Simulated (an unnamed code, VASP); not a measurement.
**One calculation of CuO, two programs**

```
Cu O
1.0
     2.08232    2.08820    0.00000
     0.00000    0.00000    5.15050
     4.16465   -4.17640    0.00000
Cu O
4 4
Direct
  0.50000 0.50000 0.00000
  0.50000 0.50000 0.50000
  0.00000 0.00000 0.25000
  0.00000 0.00000 0.75000
  0.50000 0.75000 0.25000
  0.50000 0.75000 0.75000
  0.50000 0.25000 0.25000
  0.50000 0.25000 0.75000
```

Alike in both runs: task single point; functional PBE; k mesh 8 × 4 × 4; occupations gaussian, width 0.2 eV; no spin polarisation.

|  | VASP | unnamed code |
| --- | --- | --- |
| version | VASP 6.6.1 | unnamed code |
| potentials or method | VASP PAW PBE potentials, release 64 (Cu_sv_GW, O) | scalar-relativistic, plane waves, PAW |
| plane-wave cutoff (eV) | 820 | 420 |
| valence electrons in the cell | 100 | 100 |

```tsv
	VASP	unnamed code	unnamed code less VASP
gap on the k mesh at the Fermi level (eV)	none	none	-
pressure (GPa)	-0.8	0.0	+0.81
traceless stress, the component that is largest in VASP (GPa)	0.18	0.13	-0.042
```

A gap of «none» marks a metal or a gap that the smearing closes. The functional is the same, so the differences come from potentials, cutoffs and numerics.

Time and hardware:

|  | VASP | unnamed code |
| --- | --- | --- |
| wall time | not given | 14 s |
| run on | 1 core | 1 thread |
| processor | Intel Xeon Platinum 8488C (Sapphire Rapids) | Arm Neoverse V1 |
| launch command | `mpirun -np 1 vasp_std > vasp.out` | `dft run input.yaml --threads 1 --pin off --max-ram 2560MiB --backend cpu --events-out ev --progress --plain --runs-dir out` |

Each time is that of a single run on a host shared with other jobs, which can slow it. A run may also have computed things that aren't shown. The unnamed code was a development build. These times show the scale of the cost.
